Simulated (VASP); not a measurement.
# Al5CrN6 (P-3m1) in VASP: a series of runs

Runs on Al5CrN6. Level: PBE. Tasks: single point.

Program: VASP 6.6.1. These are calculated values, not measurements. Logs are shortened: lines on timing, memory, paths and dates and some standing lists are left out, and cuts for length are marked.

## (1) The cell of the first run

Symmetry: P-3m1, No. 164, trigonal system. Conventional cell: a = 2.892 Å, b = 2.892 Å, c = 14.187 Å, α = 90.00°, β = 90.00°, γ = 120.00°. Al (site symmetry 3m) has 6 N at 2.03 to 2.04 Å within 2.7 Å. Al (site symmetry 3m) has 6 N at 2.04 Å within 2.7 Å. Within 2.7 Å of Al (site symmetry -3m) lie 6 N at 2.04 Å. Cr (site symmetry -3m) has 6 N at 2.08 Å and 6 Cr at 2.89 Å and 6 Al at 2.92 Å within 3.0 Å. N (site symmetry 3m) has 6 Al at 2.04 Å within 2.7 Å. N (site symmetry 3m) has 6 Al at 2.04 Å within 2.7 Å. Within 2.7 Å of N (site symmetry 3m) lie 3 Al at 2.03 Å and 3 Cr at 2.08 Å.

## (2) Single point, PBE, collinear spin, ferromagnetic start

Contents of INCAR:

```
SYSTEM = Al5CrN6
PREC = Accurate
ENCUT = 600
EDIFF = 1E-6
ISMEAR = 0
SIGMA = 0.1
LREAL = .FALSE.
LASPH = .TRUE.
NELM = 200
ALGO = Normal
ISIF = 2
LWAVE = .FALSE.
LCHARG = .FALSE.
ISPIN = 2
MAGMOM = 0 0 0 0 0 3 0 0 0 0 0 0
LORBIT = 11
LMAXMIX = 4
GGA = PE
NBANDS = 44
GGA_COMPAT = .FALSE.
```

Contents of KPOINTS:

```
Automatic mesh
0
G
  6 6 1
  0 0 0
```

Contents of POSCAR:

```
Al5CrN6
1.0
    2.8920048007      0.0000000000      0.0000000000
   -1.4460024003      2.5045496253      0.0000000000
    0.0000000000      0.0000000000     14.1869998250
Al Cr N
5 1 6
Direct
    0.3333333333      0.6666666667      0.8313549640
    0.6666666667      0.3333333333      0.6655703037
    0.0000000000      0.0000000000      0.5000000000
    0.3333333333      0.6666666667      0.3344296963
    0.6666666667      0.3333333333      0.1686450360
    0.0000000000      0.0000000000      0.0000000000
    0.0000000000      0.0000000000      0.7482697097
    0.3333333333      0.6666666667      0.5827701255
    0.6666666667      0.3333333333      0.4172298745
    0.0000000000      0.0000000000      0.2517302903
    0.3333333333      0.6666666667      0.0876932249
    0.6666666667      0.3333333333      0.9123067751
```

Potentials or basis: VASP PAW PBE potentials, release 64 (Al, Cr_pv, N).

Command:

```
$ cat potpaw_PBE.64/Al/POTCAR potpaw_PBE.64/Cr_pv/POTCAR potpaw_PBE.64/N/POTCAR > POTCAR
$ mpirun -np 1 vasp_std > vasp.out
```

OUTCAR:

```text
SYSTEM = Al5CrN6
   PREC = Accurate
   ENCUT = 600
   EDIFF = 1E-6
   ISMEAR = 0
   LREAL = .FALSE.
   LASPH = .TRUE.
   NELM = 200
   ISIF = 2
   ISPIN = 2
   LORBIT = 11
   GGA = PE

 ion  position               nearest neighbor table
   1  0.333  0.667  0.831-  12 2.03  12 2.03  12 2.03   7 2.04   7 2.04   7 2.04   2 2.88   2 2.88
                             2 2.88   6 2.92   6 2.92   6 2.92
   2  0.667  0.333  0.666-   7 2.04   7 2.04   7 2.04   8 2.04   8 2.04   8 2.04   3 2.88   3 2.88
                             3 2.88   1 2.88   1 2.88   1 2.88
   3  0.000  0.000  0.500-   8 2.04   9 2.04   8 2.04   9 2.04   9 2.04   8 2.04   2 2.88   4 2.88
                             4 2.88   2 2.88   4 2.88   2 2.88
   4  0.333  0.667  0.334-  10 2.04  10 2.04  10 2.04   9 2.04   9 2.04   9 2.04   3 2.88   3 2.88
                             3 2.88   5 2.88   5 2.88   5 2.88
   5  0.667  0.333  0.169-  11 2.03  11 2.03  11 2.03  10 2.04  10 2.04  10 2.04   4 2.88   4 2.88
                             4 2.88   6 2.92   6 2.92   6 2.92
   6  0.000  0.000  0.000-  11 2.08  12 2.08  11 2.08  12 2.08  12 2.08  11 2.08   1 2.92   5 2.92
                             1 2.92   5 2.92   1 2.92   5 2.92
   7  0.000  0.000  0.748-   2 2.04   2 2.04   2 2.04   1 2.04   1 2.04   1 2.04
   8  0.333  0.667  0.583-   3 2.04   3 2.04   3 2.04   2 2.04   2 2.04   2 2.04
   9  0.667  0.333  0.417-   3 2.04   3 2.04   3 2.04   4 2.04   4 2.04   4 2.04
  10  0.000  0.000  0.252-   4 2.04   4 2.04   4 2.04   5 2.04   5 2.04   5 2.04
  11  0.333  0.667  0.088-   5 2.03   5 2.03   5 2.03   6 2.08   6 2.08   6 2.08
  12  0.667  0.333  0.912-   1 2.03   1 2.03   1 2.03   6 2.08   6 2.08   6 2.08

  LATTYP: Found a hexagonal cell.
 ALAT       =     2.8920048007
 C/A-ratio  =     4.9055934560

  Lattice vectors:

 A1 = (   2.8920048007,   0.0000000000,   0.0000000000)
 A2 = (  -1.4460024003,   2.5045496253,   0.0000000000)
 A3 = (   0.0000000000,   0.0000000000,  14.1869998250)

Analysis of symmetry for initial positions (statically):
=====================================================================
 Subroutine PRICEL returns:
 Original cell was already a primitive cell.

 Routine SETGRP: Setting up the symmetry group for a
 hexagonal supercell.

 Subroutine GETGRP returns: Found 12 space group operations
 (whereof 12 operations were pure point group operations)
 out of a pool of 24 trial point group operations.

The static configuration has the point symmetry D_3d.

Analysis of symmetry for dynamics (positions and initial velocities):
=====================================================================
 Subroutine PRICEL returns:
 Original cell was already a primitive cell.

 Routine SETGRP: Setting up the symmetry group for a
 hexagonal supercell.

 Subroutine GETGRP returns: Found 12 space group operations
[... 477 lines left out ...]
 Fermi energy:        11.0032574306

 spin component 2

 k-point     1 :       0.0000    0.0000    0.0000
  band No.  band energies     occupation
      1     -32.3726      1.00000
      2     -31.6691      1.00000
      3     -31.6691      1.00000
      4      -7.7263      1.00000
      5      -7.2526      1.00000
      6      -6.8640      1.00000
[... 290 lines left out ...]
     39      18.7627      0.00000
     40      19.2773      0.00000
 [bands above 40 left out]

------------------------ aborting loop because EDIFF is reached ----------------------------------------

  FORCE on cell =-STRESS in cart. coord.  units (eV):
  Direction    XX          YY          ZZ          XY          YZ          ZX
  --------------------------------------------------------------------------------------
  -------------------------------------------------------------------------------------
  Total       -3.4644502     -3.4644502     -0.7521935     -0.0000000     -0.0000000      0.0000000
  in kB      -54.0164072    -54.0164072    -11.7279184     -0.0000000     -0.0000000      0.0000000
  external PRESSURE =     -39.9202443 kB  Pullay stress =       0.0000000 kB

 VOLUME and BASIS-vectors are now :
 -----------------------------------------------------------------------------
  energy-cutoff  :      600.00
  volume of cell :      102.76
      direct lattice vectors                 reciprocal lattice vectors
     2.892004801  0.000000000  0.000000000     0.345780892  0.199636691  0.000000000
    -1.446002400  2.504549625  0.000000000     0.000000000  0.399273382  0.000000000
     0.000000000  0.000000000 14.186999825     0.000000000  0.000000000  0.070487066

 POSITION                                       TOTAL-FORCE (eV/Angst)
 -----------------------------------------------------------------------------------
     -0.00000      1.66970     11.79443         0.000000     -0.000000      0.206168
      1.44600      0.83485      9.44245        -0.000000      0.000000      0.019394
      0.00000      0.00000      7.09350         0.000000     -0.000000      0.000000
     -0.00000      1.66970      4.74455         0.000000     -0.000000     -0.019394
      1.44600      0.83485      2.39257        -0.000000      0.000000     -0.206168
      0.00000      0.00000      0.00000         0.000000     -0.000000      0.000000
      0.00000      0.00000     10.61570         0.000000     -0.000000     -0.004212
     -0.00000      1.66970      8.26776        -0.000000     -0.000000     -0.002212
      1.44600      0.83485      5.91924        -0.000000     -0.000000      0.002212
      0.00000      0.00000      3.57130        -0.000000      0.000000      0.004212
     -0.00000      1.66970      1.24410         0.000000     -0.000000      0.262573
      1.44600      0.83485     12.94290        -0.000000     -0.000000     -0.262573
 -----------------------------------------------------------------------------------
    total drift:                               -0.000000      0.000000     -0.000000

  FREE ENERGIE OF THE ION-ELECTRON SYSTEM (eV)
  ---------------------------------------------------
  free  energy   TOTEN  =       -90.9504366413 eV

  energy  without entropy=      -90.9381284268  energy(sigma->0) =      -90.94428253

 total charge

# of ion       s       p       d       tot
------------------------------------------
    1        0.314   0.385   0.000   0.699
    2        0.315   0.390   0.000   0.705
    3        0.314   0.390   0.000   0.704
    4        0.315   0.390   0.000   0.705
    5        0.314   0.385   0.000   0.699
    6        0.300   6.356   4.182  10.838
    7        1.217   2.617   0.000   3.834
    8        1.216   2.622   0.000   3.838
    9        1.216   2.622   0.000   3.838
   10        1.217   2.617   0.000   3.834
   11        1.225   2.551   0.000   3.775
   12        1.225   2.551   0.000   3.775
--------------------------------------------------
tot          9.184  23.877   4.182  37.243

 magnetization (x)

# of ion       s       p       d       tot
------------------------------------------
    1        0.003  -0.000   0.000   0.002
    2        0.000   0.000   0.000   0.000
    3        0.000   0.000   0.000   0.000
    4        0.000   0.000   0.000   0.000
    5        0.003  -0.000   0.000   0.002
    6        0.009   0.010   1.224   1.243
    7        0.000  -0.000   0.000  -0.000
    8        0.000  -0.000   0.000  -0.000
    9        0.000  -0.000   0.000  -0.000
   10        0.000  -0.000   0.000  -0.000
   11       -0.001   0.007   0.000   0.006
   12       -0.001   0.007   0.000   0.006
--------------------------------------------------
tot          0.012   0.023   1.224   1.260
```

Run time: 2.7 min. Hardware: 1 thread of Oxide Virtual Turin-like, shared host; peak memory 0.29 GiB.

Results:

* Free energy: -90.9504 eV
* Pressure: -4.0 GPa
* Largest force: 0.263 eV/Å
* Net moment: 1.30 μB per cell
* Site moments: Al +0.00; Cr +1.24; N -0.00, +0.01 (each value once) μB
* Valence electrons inside the program's atomic spheres: Al 0.70; Cr 10.84; N 3.83, 3.84, 3.77 (each value once)

Forces on the atoms (eV/Å):
```
Al   0.000  0.000  0.206
Al   0.000  0.000  0.019
Al   0.000  0.000  0.000
Al   0.000  0.000 -0.019
Al   0.000  0.000 -0.206
Cr   0.000  0.000  0.000
N    0.000  0.000 -0.004
N    0.000  0.000 -0.002
N    0.000  0.000  0.002
N    0.000  0.000  0.004
N    0.000  0.000  0.263
N    0.000  0.000 -0.263
```

Caveat: the k points lie up to 0.44 Å⁻¹ apart; a cell with one magnetic atom can't hold antiferromagnetic order, which such compounds often take. With open d or f shells a metallic result of PBE can be an artefact of self-interaction; +U or a hybrid may open a gap.

## (3) Single point, PBE, collinear spin, ferromagnetic start

This run uses another cell than the first one, of 12.62 Å³/atom.

Contents of INCAR:

```
SYSTEM = Al5CrN6
PREC     = Accurate       ! precision mode
ENCUT    = 600            ! plane-wave cutoff, eV
EDIFF    = 1E-6           ! SCF threshold, eV
ISMEAR   = 0              ! smearing method
SIGMA    = 0.1            ! smearing width, eV
LREAL    = .False.        ! projectors in reciprocal space
LASPH    = .True.         ! aspherical terms in the spheres
NELM     = 200            ! most SCF steps
ALGO     = Normal         ! electronic algorithm
ISIF     = 2              ! what is computed and relaxed
LWAVE    = .False.        ! write WAVECAR
LCHARG   = .False.        ! write CHGCAR
ISPIN    = 2              ! spin polarisation
MAGMOM   = 0 0 0 0 0 3 0 0 0 0 0 0 ! initial moments
LORBIT   = 11             ! projections on sites
LMAXMIX  = 4              ! l up to which the mixer works
GGA      = PE             ! functional
NBANDS   = 44             ! bands
GGA_COMPAT= .False.
```

Contents of KPOINTS:

```
regular mesh
0
Gamma
  6 6 1
  0 0 0
```

Contents of POSCAR:

```
Al5CrN6
1.0
    3.2928471800      0.0000000000      0.0000000000
   -1.6464235900      2.8516893100      0.0000000000
    0.0000000000      0.0000000000     16.1315908000
Al Cr N
5 1 6
Direct
    0.3333333300      0.6666666700      0.8333333300
    0.6666666700      0.3333333300      0.6666666700
    0.0000000000      0.0000000000      0.5000000000
    0.3333333300      0.6666666700      0.3333333300
    0.6666666700      0.3333333300      0.1666666700
    0.0000000000      0.0000000000      0.0000000000
    0.0000000000      0.0000000000      0.7500000000
    0.3333333300      0.6666666700      0.5833333300
    0.6666666700      0.3333333300      0.4166666700
    0.0000000000      0.0000000000      0.2500000000
    0.3333333300      0.6666666700      0.0833333300
    0.6666666700      0.3333333300      0.9166666700
```

Potentials or basis: VASP PAW PBE potentials, release 64 (Al, Cr_pv, N).

Command:

```
$ cat potpaw_PBE.64/Al/POTCAR potpaw_PBE.64/Cr_pv/POTCAR potpaw_PBE.64/N/POTCAR > POTCAR
$ mpirun -np 1 vasp_std > vasp.out
```

Run time: 8.3 min. Hardware: 1 thread of Oxide Virtual Turin-like, shared host; peak memory 0.42 GiB.

It converged, with:

| Quantity | Value |
| --- | --- |
| Free energy | -81.9862 eV |
| Pressure | -43.1 GPa |
| Largest force | 0.402 eV/Å |
| Band gap on the k mesh | 0.75 eV (least direct gap 0.99 eV) |
| Net moment | 3.00 μB per cell |
| Site moments | Al +0.00; Cr +3.01; N -0.00, -0.07 (each value once) μB |
| Valence electrons inside the program's atomic spheres | Al 0.55; Cr 10.30; N 3.56, 3.54 (each value once) |

Forces in eV/Å, atoms in the order of the input:
```
Al   0.000  0.000  0.131
Al   0.000  0.000 -0.016
Al   0.000  0.000  0.000
Al   0.000  0.000  0.016
Al   0.000  0.000 -0.131
Cr   0.000  0.000  0.000
N    0.000  0.000 -0.020
N    0.000  0.000  0.001
N    0.000  0.000 -0.001
N    0.000  0.000  0.020
N    0.000  0.000  0.402
N    0.000  0.000 -0.402
```

Stress tensor (GPa, compression positive):
```
-43.04   0.00   0.00
  0.00 -43.04   0.00
  0.00   0.00 -43.23
```

Levels at points of the mesh, in eV from the valence-band top:
Spin up:
| k point | band 27 | band 28 | band 29 | band 30 | band 31 | band 32 | band 33 | band 34 |
| --- | --- | --- | --- | --- | --- | --- | --- | --- |
| (0.00, 0.00, 0.00) | -0.48 | -0.32 | -0.24 | -0.24 | 0.83 | 1.91 | 1.91 | 2.36 |
| (0.50, 0.00, 0.00) | -1.09 | -1.05 | -0.33 | -0.17 | 1.24 | 1.81 | 1.88 | 2.36 |
Spin down:
| k point | band 23 | band 24 | band 25 | band 26 | band 27 | band 28 | band 29 | band 30 | band 31 | band 32 |
| --- | --- | --- | --- | --- | --- | --- | --- | --- | --- | --- |
| (0.00, 0.00, 0.00) | -0.50 | -0.50 | -0.38 | -0.35 | -0.35 | 0.75 | 2.29 | 2.29 | 2.35 | 2.41 |
| (0.50, 0.00, 0.00) | -1.71 | -1.69 | -1.12 | -1.12 | -1.02 | 1.12 | 1.70 | 2.37 | 2.96 | 3.03 |

Caveat: the cell stands under tension; a cell with one magnetic atom can't hold antiferromagnetic order, which such compounds often take. A k mesh can miss the band edges.
